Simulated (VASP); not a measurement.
Crystal: ScAlN2.

```
CELL_PARAMETERS angstrom
3.60766 0.00000 0.00000
0.00000 3.60766 0.00000
0.00000 0.00000 8.12348
ATOMIC_POSITIONS crystal
Sc 0.00000 0.50000 0.75076
Sc 0.50000 0.00000 0.24924
Al 0.00000 0.00000 0.50000
Al 0.50000 0.50000 0.50000
N 0.00000 0.00000 0.00000
N 0.50000 0.50000 0.00000
N 0.00000 0.50000 0.31000
N 0.50000 0.00000 0.69000
```

The cell was generated, and may not be a known phase.

| Property | Result |
| --- | --- |
| Program | VASP 6.6.1 |
| Task | relaxation of cell and atoms |
| Functional | PBE |
| Potentials or basis | VASP PAW PBE potentials, release 64 (Sc_sv, Al, N) |
| Cutoff | 600 eV |
| k mesh | 3 × 3 × 2 |
| Occupations | gaussian, width 0.15 eV |
| Spin | no spin polarisation |

At the start: pressure -11.0 GPa; volume 13.22 Å³/atom.

Task: How do energy, volume and symmetry change on relaxing?

Result: Over 30 steps the energy falls by 2173.8 meV/atom and the volume is 10.23 Å³/atom (-22.6 %); space group P4/nmm (No. 129, to 0.1 Å) before, P4/mmm (No. 123, to 0.1 Å).

Step by step:
```tsv
step	energy change (eV)	largest force (eV/Å)	pressure (GPa)	volume (Å³)
1	0.0000	7.5777	-11.05	105.73
2	-5.9518	2.3077	-8.15	91.81
3	-6.1831	1.5275	-3.78	89.34
4	-6.1957	1.3125	-2.05	88.54
5	-7.1363	1.7187	6.96	85.11
6	-7.3695	2.0491	13.24	83.43
7	-7.5698	2.3861	28.57	79.94
8	-7.8372	2.4186	28.92	80.50
9	-8.4721	2.5677	29.06	82.07
10	-9.6097	3.0320	28.83	84.71
11	-12.8976	3.0571	14.78	87.59
12	-11.6543	12.6162	32.32	81.49
13	-13.4480	4.0096	-1.02	87.66
14	-15.9794	4.0211	-5.78	85.83
15	-15.9684	5.0550	0.40	84.37
16	-16.1148	4.3524	-3.91	85.20
17	-16.8192	1.8169	-6.50	85.60
18	-16.8295	1.4164	-6.49	85.64
19	-17.2749	0.5227	-1.53	82.57
20	-17.3599	0.1453	3.29	80.63
21	-17.3600	0.1558	3.60	80.53
22	-17.3869	0.1326	-0.32	81.98
23	-17.3869	0.1299	-0.80	82.13
24	-17.3870	0.1311	-0.56	82.06
25	-17.3869	0.1307	-0.71	82.09
26	-17.3890	0.1018	-0.26	81.93
27	-17.3894	0.0849	0.12	81.83
28	-17.3894	0.0807	0.12	81.81
29	-17.3894	0.0830	0.08	81.82
30	-17.3902	0.0612	0.06	81.83
```

Final structure:
```
Sc Al N
1.0
     4.31925    0.00000    0.00000
     0.00000    4.31925    0.00000
     0.00000    0.00000    4.38600
Sc Al N
2 2 4
Direct
  0.00000 0.50000 0.99709
  0.50000 0.00000 0.00291
  0.00000 0.00000 0.50000
  0.50000 0.50000 0.50000
  0.00000 0.00000 0.00000
  0.50000 0.50000 0.00000
  0.00000 0.50000 0.49907
  0.50000 0.00000 0.50093
```

Caveat: the k points lie up to 0.72 Å⁻¹ apart in the final cell; the volume moved by over 15 % at a fixed basis, so the end points are rough; the relaxation stopped at a loose force limit of 0.08 eV/Å, so its end isn't a converged minimum.

Time and hardware: the PBE cell relaxation behind this (8 atoms in its input) took 12 min of wall time on one MPI rank of Intel Xeon 8481C. Launch command: `mpirun -np 1 vasp_std > vasp.out`. The host was shared, so the time is rough.
